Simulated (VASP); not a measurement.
Crystal: KBr.

```
K Br
1.0
     0.00000    3.30249    3.30249
     3.30249    0.00000    3.30249
     3.30249    3.30249    0.00000
K Br
1 1
Direct
  0.00000 0.00000 0.00000
  0.50000 0.50000 0.50000
```

Base run:

| Item | Value |
| --- | --- |
| Program | VASP 6.6.1 |
| Functional | PBE0 |
| Potentials or basis | VASP PAW PBE potentials, release 64 (K_sv, Br) |
| Cutoff | 520 eV |
| k mesh | 4 × 4 × 4 |
| Occupations | gaussian, width 0.01 eV |
| Spin | no spin polarisation |

Its results: band gap on the k mesh 6.32 eV; pressure 0.4 GPa.

**Question.** The run is repeated on the same cell with these changes: functional from PBE0 to PBE; k mesh from 4 × 4 × 4 to 8 × 8 × 8. What comes out?

**Answer.** Band gap on the k mesh 4.43 eV; pressure 0.7 GPa.

Several settings changed at once.

Caveats: the PAW data sets were made with another functional, which shifts forces and pressure a little (at least some runs).

A k mesh can miss the band edges.

Wall times with 2 atoms in the input: PBE single point, 32 s; PBE0 single point, 7.3 min. They ran on one MPI rank of Intel Xeon Platinum 8488C (Sapphire Rapids). Launch command: `mpirun -np 1 vasp_std > vasp.out`. This isn't a like-for-like benchmark. The hosts were shared with other jobs, which can slow a run.
